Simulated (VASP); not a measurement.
Wanted: the native input for a VASP 6.6.1 run.

```yaml
Task: single point
Functional: LDA
Potentials_or_basis: VASP PAW LDA potentials, release 64 (Co)
Cutoff: 520 eV
k_mesh: 25 × 25 × 13
Occupations: fermi-dirac, width 0.1 eV
Spin: no spin polarisation
Dipole_correction: no
Further_INCAR_settings: ALGO = Normal; EDIFF = 1e-06; NBANDS = 16
```

The structure of Co lies in POSCAR:

```
Co
1.0
    2.3995686431      0.0000000000      0.0000000000
   -1.1997843215      2.0780874031      0.0000000000
    0.0000000000      0.0000000000      3.8656883452
Co
2
Direct
    0.3333333333      0.6666666667      0.2500000000
    0.6666666667      0.3333333333      0.7500000000
```

The input as run:

INCAR

```
SYSTEM = Co
PREC = Accurate
ENCUT = 520
EDIFF = 1E-6
ISMEAR = -1
SIGMA = 0.1
LREAL = .FALSE.
LASPH = .TRUE.
NELM = 100
ALGO = Normal
ISIF = 2
LWAVE = .FALSE.
LCHARG = .FALSE.
GGA = CA
NBANDS = 16
```

KPOINTS

```
Automatic mesh
0
G
  25 25 13
  0 0 0
```

Potentials or basis: VASP PAW LDA potentials, release 64 (Co).

The run is started by

```console
$ cat potpaw_LDA.64/Co/POTCAR > POTCAR
$ mpirun -np 1 vasp_std > vasp.out
```

Results of the run:

The pressure is -0.9 GPa. The band gap on the k mesh is zero (band 9 reaches 12.19 eV, above the bottom of band 10 at 10.47 eV).

Caveat: the run has no spin polarisation.

Run time: 76 s on 1 thread of AMD EPYC 7R13 Processor (Zen 3) (shared host), peak memory 0.19 GiB.
